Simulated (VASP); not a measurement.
# CaF3 (P6_3/mmc) in VASP: single point with PBEsol

Aim: the single point of CaF3 with PBEsol.

Everything below comes from runs of VASP 6.6.1. Logs are shortened: lines on timing, memory, paths and dates and some standing lists are left out, and cuts for length are marked.

### 1 The cell of the first run

Symmetry: P6_3/mmc, No. 194, hexagonal system. Conventional cell: a = 4.838 Å, b = 4.838 Å, c = 4.430 Å, α = 90.00°, β = 90.00°, γ = 120.00°. Ca (site symmetry -6m2) has 12 F at 2.42 to 2.58 Å within 3.2 Å. F (site symmetry mm2) has 8 F at 2.29 to 2.66 Å and 4 Ca at 2.42 to 2.58 Å within 3.0 Å.

### 2 Single point, PBEsol, collinear spin

Input file INCAR:

```
SYSTEM = CaF3
  PREC = Accurate
  ENCUT = 520
  EDIFF = 1E-7
  ISMEAR = 0
  SIGMA = 0.1
  LREAL = .False.
  LASPH = .True.
  NELM = 150
  ALGO = Normal
  ISIF = 2
  LWAVE = .False.
  LCHARG = .False.
  ISPIN = 2
  MAGMOM = 0 0 0.37 0.37 0.37 0.37 0.37 0.37
  LORBIT = 11
  GGA = PS
  NBANDS = 45
  KPAR = 4
```

Input file KPOINTS:

```
Automatic mesh
0
Gamma
  12 12 8
  0 0 0
```

Input file POSCAR:

```
CaF3
1.0
    2.4189896554     -4.1898129861      0.0000000000
    2.4189896554      4.1898129861      0.0000000000
    0.0000000000      0.0000000000      4.4299966185
Ca F
2 6
Direct
    0.6666666667      0.3333333333      0.7500000000
    0.3333333333      0.6666666667      0.2500000000
    0.3505547714      0.1752773857      0.2500000000
    0.8247226143      0.1752773857      0.2500000000
    0.8247226143      0.6494452286      0.2500000000
    0.6494452286      0.8247226143      0.7500000000
    0.1752773857      0.8247226143      0.7500000000
    0.1752773857      0.3505547714      0.7500000000
```

Potentials or basis: VASP PAW PBE potentials, release 64 (Ca_sv, F).

On the command line:

```console
cat potpaw_PBE.64/Ca_sv/POTCAR potpaw_PBE.64/F/POTCAR > POTCAR
mpirun -np 4 vasp_std > vasp.out
```

OUTCAR:

```text
SYSTEM = CaF3
   PREC = Accurate
   ENCUT = 520
   EDIFF = 1E-7
   ISMEAR = 0
   LREAL = .False.
   LASPH = .True.
   NELM = 150
   ISIF = 2
   ISPIN = 2
   LORBIT = 11
   GGA = PS

 ion  position               nearest neighbor table
   1  0.667  0.333  0.750-   8 2.42   6 2.42   7 2.42   7 2.42   6 2.42   8 2.42
   2  0.333  0.667  0.250-   3 2.42   5 2.42   4 2.42   4 2.42   3 2.42   5 2.42
   3  0.351  0.175  0.250-   2 2.42   2 2.42
   4  0.825  0.175  0.250-   2 2.42   2 2.42
   5  0.825  0.649  0.250-   2 2.42   2 2.42
   6  0.649  0.825  0.750-   1 2.42   1 2.42
   7  0.175  0.825  0.750-   1 2.42   1 2.42
   8  0.175  0.351  0.750-   1 2.42   1 2.42

  LATTYP: Found a hexagonal cell.
 ALAT       =     4.8379793108
 C/A-ratio  =     0.9156708481

  Lattice vectors:

 A1 = (   2.4189896554,  -4.1898129861,   0.0000000000)
 A2 = (   2.4189896554,   4.1898129861,   0.0000000000)
 A3 = (   0.0000000000,   0.0000000000,   4.4299966185)

Analysis of symmetry for initial positions (statically):
=====================================================================
 Subroutine PRICEL returns:
 Original cell was already a primitive cell.

 Routine SETGRP: Setting up the symmetry group for a
 hexagonal supercell.

 Subroutine GETGRP returns: Found 24 space group operations
 (whereof 12 operations were pure point group operations)
 out of a pool of 24 trial point group operations.

The static configuration has the point symmetry D_3d.
 The point group associated with its full space group is D_6h.

Analysis of symmetry for dynamics (positions and initial velocities):
=====================================================================
 Subroutine PRICEL returns:
 Original cell was already a primitive cell.

 Routine SETGRP: Setting up the symmetry group for a
 hexagonal supercell.

 Subroutine GETGRP returns: Found 24 space group operations
 (whereof 12 operations were pure point group operations)
 out of a pool of 24 trial point group operations.

The dynamic configuration has the point symmetry D_3d.
 The point group associated with its full space group is D_6h.

Analysis of structural, dynamic, and magnetic symmetry:
=====================================================================
 Subroutine PRICEL returns:
 Original cell was already a primitive cell.

 Routine SETGRP: Setting up the symmetry group for a
 hexagonal supercell.

 Subroutine GETGRP returns: Found 24 space group operations
 (whereof 12 operations were pure point group operations)
 out of a pool of 24 trial point group operations.

The overall configuration has the point symmetry D_3d.
 The point group associated with its full space group is D_6h.

 Subroutine INISYM returns: Found 24 space group operations
 (whereof 12 operations are pure point group operations),
 and found     1 'primitive' translations

----------------------------------------------------------------------------------------

                                     Primitive cell

  volume of cell :      89.7970

  direct lattice vectors                    reciprocal lattice vectors
     2.418989655 -4.189812986  0.000000000     0.206697866 -0.119337069  0.000000000
     2.418989655  4.189812986  0.000000000     0.206697866  0.119337069  0.000000000
     0.000000000  0.000000000  4.429996618     0.000000000  0.000000000  0.225733807

  length of vectors
     4.837979311  4.837979311  4.429996618     0.238674137  0.238674137  0.225733807

  position of ions in fractional coordinates (direct lattice)
     0.666666667  0.333333333  0.750000000
     0.333333333  0.666666667  0.250000000
     0.350554771  0.175277386  0.250000000
     0.824722614  0.175277386  0.250000000
     0.824722614  0.649445229  0.250000000
     0.649445229  0.824722614  0.750000000
     0.175277386  0.824722614  0.750000000
     0.175277386  0.350554771  0.750000000

  ion indices of the primitive-cell ions
   primitive index   ion index
                 1           1
                 2           2
                 3           3
                 4           4
                 5           5
                 6           6
                 7           7
                 8           8

[... 56 lines left out ...]
   dimension x,y,z NGX =    36 NGY =   36 NGZ =   36
   dimension x,y,z NGXF=    72 NGYF=   72 NGZF=   72
   ions per type =               2   6
   NGX,Y,Z   is equivalent  to a cutoff of  12.37, 12.37, 13.51 a.u.
   NGXF,Y,Z  is equivalent  to a cutoff of  24.74, 24.74, 27.02 a.u.
 SYSTEM =  CaF3
   PREC   = accura    normal or accurate (medium, high low for compatibility)
   ISTART =      0    job   : 0-new  1-cont  2-samecut
   ICHARG =      2    charge: 1-file 2-atom 10-const
   ISPIN  =      2    spin polarized calculation?
   LNONCOLLINEAR =      F non collinear calculations
   LSORBIT =      F    spin-orbit coupling
   LASPH  =      T    aspherical Exc in radial PAW
   ENCUT  =  520.0 eV  38.22 Ry    6.18 a.u.   9.00  9.00  8.24*2*pi/ulx,y,z
   NELM   =    150;   NELMIN=  2; NELMDL= -5     # of ELM steps
   EDIFF  = 0.1E-06   stopping-criterion for ELM
   LREAL  =      F    real-space projection
   EDIFFG = 0.1E-05   stopping-criterion for IOM
   NSW    =      0    number of steps for IOM
   IBRION =     -1    ionic relax: 0-MD 1-quasi-New 2-CG
   NFREE  =      0    steps in history (QN), initial steepest desc. (CG)
   ISIF   =      2    stress and relaxation
   ISYM   =      2    0-nonsym 1-usesym 2-fastsym
   POTIM  = 0.5000    time-step for ionic-motion
   TEBEG  =    0.0;   TEEND  =   0.0 temperature during run
   PSTRESS=    0.0 pullay stress
   NELECT =      62.0000    total number of electrons
   NUPDOWN=      -1.0000    fix difference up-down
   EMIN   =  10.00;   EMAX   =-10.00  energy-range for DOS
   EFERMI =   0.00;   METHOD = LEGACY
   ISMEAR =     0;   SIGMA  =   0.10  broadening in eV -4-tet -1-fermi 0-gaus
   EFERMI_NEDOS =   21; number of points for ismear=-14 and -15
   IALGO  =     38    algorithm
   IMIX   =      4    mixing-type and parameters
     AMIX     =   0.40;   BMIX     =  1.00
     AMIX_MAG =   1.60;   BMIX_MAG =  1.00
  volume/ion in A,a.u.               =      11.22        75.75
  Fermi-wavevector in a.u.,A,eV,Ry     =   1.446943  2.734326 28.485751  2.093644
  Thomas-Fermi vector in A             =   2.564954
   LORBIT       =     11    0 simple, 1 ext, 2 COOP (PROOUT), +10 PAW based schemes
   GGA     = PS    functional components
   LHFCALC =     F    Hartree Fock is set to
   AEXX    =    0.0000 exact exchange contribution
   IVDW    =     0    specifies the selected vdW correction
   LEPSILON=     F    determine dielectric tensor
   LRPA    =     F    only Hartree local field effects (RPA)
 spin polarized calculation
 Gauss-broadening in eV      SIGMA  =   0.10
  energy-cutoff  :      520.00
  volume of cell :       89.80
 maximum number of plane-waves:      2454
 NGX is ok and might be reduce to    36

 number of electron      61.9999964 magnetization       1.9999951

 Free energy of the ion-electron system (eV)
  ---------------------------------------------------
  ext. energy  EPLUGINS =         0.00000000
  ---------------------------------------------------
  free energy    TOTEN  =       -37.70117025 eV

  energy without entropy =      -37.68189904  energy(sigma->0) =      -37.69153465

 E-fermi :   0.1173     XC(G=0): -10.8834

 val. band max:        0.1137211464   @ k =   0.3333   0.2500   0.2500
 cond. band min:       0.1178100758   @ k =   0.4167   0.1667   0.2500
 fundamental gap:      0.0040889294
 Fermi energy:         0.1172903103

 spin component 1

 k-point     1 :       0.0000    0.0000    0.0000
  band No.  band energies     occupation
      1     -36.8720      1.00000
      2     -36.8071      1.00000
      3     -21.6260      1.00000
      4     -21.0401      1.00000
      5     -20.4787      1.00000
      6     -20.4787      1.00000
[... 1093 lines left out ...]
     42       9.7431      0.00000
     43      10.3913      0.00000

 [... further k-points ...]

 spin component 2

 k-point     1 :       0.0000    0.0000    0.0000
  band No.  band energies     occupation
      1     -36.8797      1.00000
      2     -36.8154      1.00000
      3     -21.0586      1.00000
      4     -20.4389      1.00000
      5     -19.8824      1.00000
      6     -19.8824      1.00000
[... 1093 lines left out ...]
     42       9.7684      0.00000
     43      10.4833      0.00000

 [... further k-points ...]

 [bands above 43 left out]

------------------------ aborting loop because EDIFF is reached ----------------------------------------

  FORCE on cell =-STRESS in cart. coord.  units (eV):
  Direction    XX          YY          ZZ          XY          YZ          ZX
  --------------------------------------------------------------------------------------
  -------------------------------------------------------------------------------------
  Total        0.0108802      0.0108802     -0.0566937      0.0000000      0.0000000      0.0000000
  in kB        0.1941263      0.1941263     -1.0115399      0.0000000      0.0000000      0.0000000
  external PRESSURE =      -0.2077624 kB  Pullay stress =       0.0000000 kB

 VOLUME and BASIS-vectors are now :
 -----------------------------------------------------------------------------
  energy-cutoff  :      520.00
  volume of cell :       89.80
      direct lattice vectors                 reciprocal lattice vectors
     2.418989655 -4.189812986  0.000000000     0.206697866 -0.119337069  0.000000000
     2.418989655  4.189812986  0.000000000     0.206697866  0.119337069  0.000000000
     0.000000000  0.000000000  4.429996618     0.000000000  0.000000000  0.225733807

 POSITION                                       TOTAL-FORCE (eV/Angst)
 -----------------------------------------------------------------------------------
      2.41899     -1.39660      3.32250        -0.000000      0.000000     -0.000000
      2.41899      1.39660      1.10750        -0.000000     -0.000000      0.000000
      1.27198     -0.73438      1.10750        -0.003739      0.002159     -0.000000
      2.41899     -2.72105      1.10750        -0.000000     -0.004317     -0.000000
      3.56600     -0.73438      1.10750         0.003739      0.002159      0.000000
      3.56600      0.73438      3.32250         0.003739     -0.002159      0.000000
      2.41899      2.72105      3.32250        -0.000000      0.004317      0.000000
      1.27198      0.73438      3.32250        -0.003739     -0.002159     -0.000000
 -----------------------------------------------------------------------------------
    total drift:                               -0.000000      0.000001      0.000000

  FREE ENERGIE OF THE ION-ELECTRON SYSTEM (eV)
  ---------------------------------------------------
  free  energy   TOTEN  =       -37.7011702550 eV

  energy  without entropy=      -37.6818990432  energy(sigma->0) =      -37.69153465

 total charge

# of ion       s       p       d       tot
------------------------------------------
    1        2.014   5.857   0.197   8.068
    2        2.014   5.857   0.197   8.068
    3        1.746   4.251   0.000   5.997
    4        1.746   4.251   0.000   5.997
    5        1.746   4.251   0.000   5.997
    6        1.746   4.251   0.000   5.997
    7        1.746   4.251   0.000   5.997
    8        1.746   4.251   0.000   5.997
--------------------------------------------------
tot         14.502  37.220   0.394  52.115

 magnetization (x)

# of ion       s       p       d       tot
------------------------------------------
    1       -0.001  -0.001  -0.008  -0.011
    2       -0.001  -0.001  -0.008  -0.011
    3        0.002   0.315   0.000   0.316
    4        0.002   0.315   0.000   0.316
    5        0.002   0.315   0.000   0.316
    6        0.002   0.315   0.000   0.316
    7        0.002   0.315   0.000   0.316
    8        0.002   0.315   0.000   0.316
--------------------------------------------------
tot          0.007   1.886  -0.016   1.877
```

Run time: 2.8 min. Hardware: 4 MPI ranks of Intel Xeon Platinum 8375C at 2.90GHz (Ice Lake), shared host; peak memory 0.6 GiB.

What came out:

| Item | Value |
| --- | --- |
| Free energy | -37.7012 eV |
| Pressure | 0.0 GPa |
| Largest force | 0.004 eV/Å |
| Band gap on the k mesh | zero (filled and empty bands overlap) |
| Net moment | 2.00 μB per cell |
| Site moments | Ca -0.01; F +0.32 μB |
| Valence electrons inside the program's atomic spheres | Ca 8.07; F 6.00 |

Forces on the atoms (eV/Å):
```
Ca   0.000  0.000  0.000
Ca   0.000  0.000  0.000
F   -0.004  0.002  0.000
F    0.000 -0.004  0.000
F    0.004  0.002  0.000
F    0.004 -0.002  0.000
F    0.000  0.004  0.000
F   -0.004 -0.002  0.000
```

Stress tensor (GPa, compression positive):
```
 0.02  0.00  0.00
 0.00  0.02  0.00
 0.00  0.00 -0.10
```

Caveat: the PAW data sets were made with another functional, which shifts forces and pressure a little.
